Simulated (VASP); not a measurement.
# OsI3: single point with PBE+U

Crystal: OsI3.

```
CELL_PARAMETERS angstrom
5.57370 0.00000 0.00000
0.00000 5.57370 0.00000
0.00000 0.00000 5.57370
ATOMIC_POSITIONS crystal
Os 0.00000 0.00000 0.00000
I 0.50000 0.00000 0.00000
I 0.00000 0.00000 0.50000
I 0.00000 0.50000 0.00000
```

| Property | Result |
| --- | --- |
| Program | VASP 6.6.1 |
| Task | single point |
| Functional | PBE |
| Potentials or basis | VASP PAW PBE potentials, release 64 (Os, I) |
| Cutoff | 520 eV |
| k mesh | 6 × 6 × 6 |
| Occupations | gaussian, width 0.05 eV |
| Spin | collinear spin |
| Starting moments | [2.0, 0.13, 0.13, 0.13] μB |
| Hubbard terms | Os d U = 2.0 eV |

| Property | Result |
| --- | --- |
| Pressure | 0.0 GPa |
| Net moment | 3.09 μB per cell |
| Site moments | Os +2.58; I +0.13 μB |
| Valence electrons inside the program's atomic spheres | Os 6.87; I 4.27 |

Levels at points of the mesh, in eV from the Fermi level:
Spin up:
```tsv
k point	band 13	band 14	band 15	band 16	band 17	band 18	band 19	band 20
(0.00, 0.00, 0.00)	-1.46	-1.46	-1.05	-1.05	-1.05	-0.07	4.32	6.12
(0.50, 0.00, 0.00)	-1.20	-1.20	-1.17	-0.87	-0.87	4.62	5.67	5.71
(0.50, 0.50, 0.00)	-1.30	-0.85	-0.85	-0.46	2.88	5.57	5.57	6.13
(0.50, 0.50, 0.50)	-0.45	-0.45	-0.45	2.90	2.90	4.44	4.71	4.71
```
Spin down:
```csv
k point,band 9,band 10,band 11,band 12,band 13,band 14,band 15,band 16,band 17,band 18
"(0.00, 0.00, 0.00)",-1.26,-0.91,-0.91,-0.91,-0.67,-0.67,-0.67,-0.39,-0.39,0.79
"(0.50, 0.00, 0.00)",-2.16,-1.48,-1.04,-1.04,-0.66,-0.39,0.13,0.78,0.78,5.35
"(0.50, 0.50, 0.00)",-2.46,-1.82,-1.82,-0.24,-0.19,0.78,0.78,0.87,3.90,5.91
"(0.50, 0.50, 0.50)",-3.53,-0.23,-0.23,-0.23,0.89,0.89,0.89,3.92,3.92,4.52
```

Eigenvalues of the final occupation matrices:
```tsv
site	spin	trace	eigenvalues
site 1 d	1	4.30	0.75 0.75 0.94 0.94 0.94
site 1 d	2	1.79	0.29 0.29 0.29 0.46 0.46
```

It took 2.4 min on 1 thread of Intel(R) Xeon(R) 6975P-C (Granite Rapids), on a shared host, peak memory 0.38 GiB.

Caveat: spin-orbit coupling is left out, which moves the levels of the heavy elements.
